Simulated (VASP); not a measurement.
# ZrTi2N3 (P-3m1) in VASP: notebook, part 2 of 2

VASP 6.6.1. The steps go on from the part before.

## 3. Single point, LDA

File INCAR:

```
SYSTEM = ZrTi2N3
PREC     = Accurate       ! precision mode
ENCUT    = 520            ! plane-wave cutoff, eV
EDIFF    = 1E-6           ! SCF threshold, eV
ISMEAR   = 0              ! smearing method
SIGMA    = 0.1            ! smearing width, eV
LREAL    = .FALSE.        ! projectors in reciprocal space
LASPH    = .TRUE.         ! aspherical terms in the spheres
NELM     = 80             ! most SCF steps
ALGO     = Normal         ! electronic algorithm
ISIF     = 2              ! what is computed and relaxed
LWAVE    = .FALSE.        ! write WAVECAR
LCHARG   = .FALSE.        ! write CHGCAR
NBANDS   = 34             ! bands
```

File KPOINTS:

```
Automatic mesh
0
G
  12 12 6
  0 0 0
```

File POSCAR:

```
ZrTi2N3
1.0
    3.0915952224      0.0000000000      0.0000000000
   -1.5457976112      2.6774000008      0.0000000000
    0.0000000000      0.0000000000      7.5634756612
Zr Ti N
1 2 3
Direct
    0.0000000000      0.0000000000      0.0000000000
    0.3333333333      0.6666666667      0.6586124029
    0.6666666667      0.3333333333      0.3413875971
    0.6666666667      0.3333333333      0.8171616375
    0.0000000000      0.0000000000      0.5000000000
    0.3333333333      0.6666666667      0.1828383625
```

Potentials or basis: VASP PAW LDA potentials, release 64 (Zr_sv, Ti_sv, N).

Started as:

```console
$ cat potpaw_LDA.64/Zr_sv/POTCAR potpaw_LDA.64/Ti_sv/POTCAR potpaw_LDA.64/N/POTCAR > POTCAR
$ mpirun -np 1 vasp_std > vasp.out
```

OUTCAR:

```text
SYSTEM = ZrTi2N3
   PREC = Accurate
   ENCUT = 520
   EDIFF = 1E-6
   ISMEAR = 0
   LREAL = .FALSE.
   LASPH = .TRUE.
   NELM = 80
   ISIF = 2

 ion  position               nearest neighbor table
   1  0.000  0.000  0.000-   4 2.26   6 2.26   6 2.26   4 2.26   4 2.26   6 2.26   2 3.14   3 3.14
                             2 3.14   3 3.14   2 3.14   3 3.14
   2  0.333  0.667  0.659-   4 2.15   4 2.15   4 2.15   5 2.15   5 2.15   5 2.15   1 3.14   1 3.14
                             1 3.14
   3  0.667  0.333  0.341-   6 2.15   6 2.15   6 2.15   5 2.15   5 2.15   5 2.15   1 3.14   1 3.14
                             1 3.14
   4  0.667  0.333  0.817-   2 2.15   2 2.15   2 2.15   1 2.26   1 2.26   1 2.26
   5  0.000  0.000  0.500-   2 2.15   3 2.15   2 2.15   3 2.15   3 2.15   2 2.15
   6  0.333  0.667  0.183-   3 2.15   3 2.15   3 2.15   1 2.26   1 2.26   1 2.26

  LATTYP: Found a hexagonal cell.
 ALAT       =     3.0915952224
 C/A-ratio  =     2.4464637564

  Lattice vectors:

 A1 = (   3.0915952224,   0.0000000000,   0.0000000000)
 A2 = (  -1.5457976112,   2.6774000008,   0.0000000000)
 A3 = (   0.0000000000,   0.0000000000,   7.5634756612)

Analysis of symmetry for initial positions (statically):
[... 190 lines left out ...]
  band No.  band energies     occupation
      1     -45.8939      2.00000
      2     -45.8422      2.00000
      3     -37.8249      2.00000
      4     -22.7380      2.00000
      5     -22.4373      2.00000
      6     -22.3723      2.00000
[... 877 lines left out ...]
     33      13.8013      0.00000
     34      13.8712      0.00000

 [... further k-points ...]

------------------------ aborting loop because EDIFF is reached ----------------------------------------

  FORCE on cell =-STRESS in cart. coord.  units (eV):
  Direction    XX          YY          ZZ          XY          YZ          ZX
  --------------------------------------------------------------------------------------
  -------------------------------------------------------------------------------------
  Total       -5.0754040     -5.0754040     -5.1184841      0.0000000      0.0000000      0.0000000
  in kB     -129.8864669   -129.8864669   -130.9889450      0.0000000      0.0000000      0.0000000
  external PRESSURE =    -130.2539596 kB  Pullay stress =       0.0000000 kB

 VOLUME and BASIS-vectors are now :
 -----------------------------------------------------------------------------
  energy-cutoff  :      520.00
  volume of cell :       62.61
      direct lattice vectors                 reciprocal lattice vectors
     3.091595222  0.000000000  0.000000000     0.323457609  0.186748338  0.000000000
    -1.545797611  2.677400001  0.000000000     0.000000000  0.373496676  0.000000000
     0.000000000  0.000000000  7.563475661     0.000000000  0.000000000  0.132214348

 POSITION                                       TOTAL-FORCE (eV/Angst)
 -----------------------------------------------------------------------------------
      0.00000      0.00000      0.00000         0.000000     -0.000000      0.000000
     -0.00000      1.78493      4.98140        -0.000000      0.000000     -0.035575
      1.54580      0.89247      2.58208         0.000000     -0.000000      0.035575
      1.54580      0.89247      6.18058        -0.000000     -0.000000      0.016177
      0.00000      0.00000      3.78174         0.000000     -0.000000      0.000000
     -0.00000      1.78493      1.38289         0.000000     -0.000000     -0.016177
 -----------------------------------------------------------------------------------
    total drift:                                0.000000     -0.000000      0.000000

  FREE ENERGIE OF THE ION-ELECTRON SYSTEM (eV)
  ---------------------------------------------------
  free  energy   TOTEN  =       -65.3522196823 eV

  energy  without entropy=      -65.3407348078  energy(sigma->0) =      -65.34647725
```

stdout:

```text
POSCAR found type information on POSCAR ZrTiN
 POSCAR found :  3 types and       6 ions
 scaLAPACK will be used
 LDA part: xc-table for (Slater(with rela. corr.)+CA(PZ))
 , standard interpolation
 POSCAR, INCAR and KPOINTS ok, starting setup
 FFT: planning ... GRIDC
 FFT: planning ... GRID_SOFT
 FFT: planning ... GRID
 WAVECAR not read
 entering main loop
```

Wall time 93 s (1 thread of Intel Xeon 6975P-C (Granite Rapids), shared host); peak memory 0.29 GiB.

Results:

| Item | Value |
| --- | --- |
| Free energy | -65.3522 eV |
| Pressure | -13.0 GPa |
| Largest force | 0.036 eV/Å |
| Band gap on the k mesh | zero (an odd number of electrons rules out a gap without spin polarisation) |

Forces in eV/Å, atoms in the order of the input:
```
Zr   0.000  0.000  0.000
Ti   0.000  0.000 -0.036
Ti   0.000  0.000  0.036
N    0.000  0.000  0.016
N    0.000  0.000  0.000
N    0.000  0.000 -0.016
```

Stress tensor (GPa, compression positive):
```
-12.99   0.00   0.00
  0.00 -12.99   0.00
  0.00   0.00 -13.10
```

Caveat: the cell stands under tension; an odd number of electrons without spin polarisation forces a metal; a magnetic or distorted state may lie lower.

## 4. Relaxation of cell and atoms, PBE

File INCAR:

```
SYSTEM = ZrTi2N3
PREC     = Accurate       ! precision mode
ENCUT    = 600            ! plane-wave cutoff, eV
EDIFF    = 1E-6           ! SCF threshold, eV
ISMEAR   = 0              ! smearing method
SIGMA    = 0.1            ! smearing width, eV
LREAL    = .FALSE.        ! projectors in reciprocal space
LASPH    = .TRUE.         ! aspherical terms in the spheres
NELM     = 60             ! most SCF steps
ALGO     = Normal         ! electronic algorithm
ISIF     = 3              ! what is computed and relaxed
LWAVE    = .FALSE.        ! write WAVECAR
LCHARG   = .FALSE.        ! write CHGCAR
GGA      = PE             ! functional
IBRION   = 2              ! ionic algorithm
NSW      = 100            ! ionic steps
EDIFFG   = -0.01          ! ionic threshold
```

File KPOINTS:

```
regular mesh
0
G
  12 12 6
  0 0 0
```

File POSCAR:

```
ZrTi2N3
1.0
    3.0850888559      0.0000000000      0.0000000000
   -1.5425444279      2.6717653221      0.0000000000
    0.0000000000      0.0000000000      7.5927461686
Zr Ti N
1 2 3
Direct
    0.0000000000      0.0000000000      0.0000000000
    0.3333333333      0.6666666667      0.6591860822
    0.6666666667      0.3333333333      0.3408139178
    0.6666666667      0.3333333333      0.8168689750
    0.0000000000      0.0000000000      0.5000000000
    0.3333333333      0.6666666667      0.1831310250
```

Potentials or basis: VASP PAW PBE potentials, release 64 (Zr_sv, Ti_sv, N).

Started as:

```console
$ cat potpaw_PBE.64/Zr_sv/POTCAR potpaw_PBE.64/Ti_sv/POTCAR potpaw_PBE.64/N/POTCAR > POTCAR
$ mpirun -np 1 vasp_std > vasp.out
```

Run time: 8.1 min. Hardware: 1 thread of Intel Xeon 6975P-C (Granite Rapids), shared host; peak memory 0.4 GiB.

Results (log left out):

- Free energy: -59.3914 eV
- Relaxed volume: 10.45 Å³/atom
- Relaxed cell: a = 3.093 Å, b = 3.093 Å, c = 7.563 Å, α = 90.00°, β = 90.00°, γ = 120.00°
- Space group after relaxing (to 0.1 Å): P-3m1 (No. 164)
- Energy gained by relaxing: 0.3 meV/atom
- Ionic steps: 6
- Pressure after relaxing: 0.0 GPa
- Largest force after relaxing: 0.006 eV/Å
- Band gap on the k mesh: zero (an odd number of electrons rules out a gap without spin polarisation)

Forces in eV/Å, atoms in the order of the input:
```
Zr   0.000  0.000  0.000
Ti   0.000  0.000  0.001
Ti   0.000  0.000 -0.001
N    0.000  0.000  0.006
N    0.000  0.000  0.000
N    0.000  0.000 -0.006
```

The path:
```
step  energy change (eV)  largest force (eV/Å)  pressure (GPa)  volume (Å³)
   1              0.0000                0.0565            0.33        62.58
   2             -0.0014                0.0350           -0.43        62.78
   3             -0.0014                0.0356           -0.47        62.78
   4             -0.0015                0.0079            0.41        62.58
   5             -0.0017                0.0201            0.04        62.67
   6             -0.0017                0.0058            0.03        62.68
```

Final structure:
```
Zr Ti N
1.0
     3.09335    0.00000    0.00000
    -1.54667    2.67892    0.00000
     0.00000    0.00000    7.56333
Zr Ti N
1 2 3
Direct
  0.00000 0.00000 0.00000
  0.33333 0.66667 0.65857
  0.66667 0.33333 0.34143
  0.66667 0.33333 0.81731
  0.00000 0.00000 0.50000
  0.33333 0.66667 0.18269
```

Levels at points of the mesh, in eV from the Fermi level:
```
           k point  band 22  band 23  band 24  band 25  band 26  band 27  band 28  band 29  band 30
(0.00, 0.00, 0.00)    -2.20    -2.20    -2.13    -0.54    -0.54    -0.53     0.79     0.79     1.03
(0.50, 0.00, 0.00)    -4.72    -3.18    -3.16    -3.10     0.66     0.68     1.55     1.77     1.91
(0.00, 0.00, 0.50)    -3.62    -3.43    -3.43    -0.17    -0.17     0.17     0.19     0.35     0.35
(0.50, 0.00, 0.50)    -4.46    -4.01    -3.80    -1.46    -1.34     1.53     1.70     1.92     2.11
```

Caveat: an odd number of electrons without spin polarisation forces a metal; a magnetic or distorted state may lie lower.

## 5. Overview

| task | level | potentials or basis | cell | cutoff (eV) | gap on the mesh (eV) | pressure (GPa) | largest force (eV/Å) |
| --- | --- | --- | --- | --- | --- | --- | --- |
| single point | PBE | VASP PAW PBE potentials, release 64 (Zr_sv, Ti_sv, N) | a = 3.092, b = 3.092, c = 7.563 Å, angles 90.0, 90.0, 120.0°, 6 atoms, atomic positions A | 520 | none | 0.4 | 0.01 |
| single point | LDA | VASP PAW LDA potentials, release 64 (Zr_sv, Ti_sv, N) | a = 3.092, b = 3.092, c = 7.563 Å, angles 90.0, 90.0, 120.0°, 6 atoms, atomic positions A | 520 | none | -13.0 | 0.04 |
| relaxation of cell and atoms | PBE | VASP PAW PBE potentials, release 64 (Zr_sv, Ti_sv, N) | relaxed from a = 3.085, b = 3.085, c = 7.593 Å, angles 90.0, 90.0, 120.0°, 6 atoms, atomic positions B | 600 | none | 0.0 | 0.01 |

Alike in all rows: no spin polarisation; k mesh 12 × 12 × 6; smearing gaussian 0.1 eV.

Caveats: an odd number of electrons without spin polarisation forces a metal; a magnetic or distorted state may lie lower; the cell stands under tension (at least some runs).

Total energies depend on the potentials used, so only differences within one code and one set of settings carry meaning.
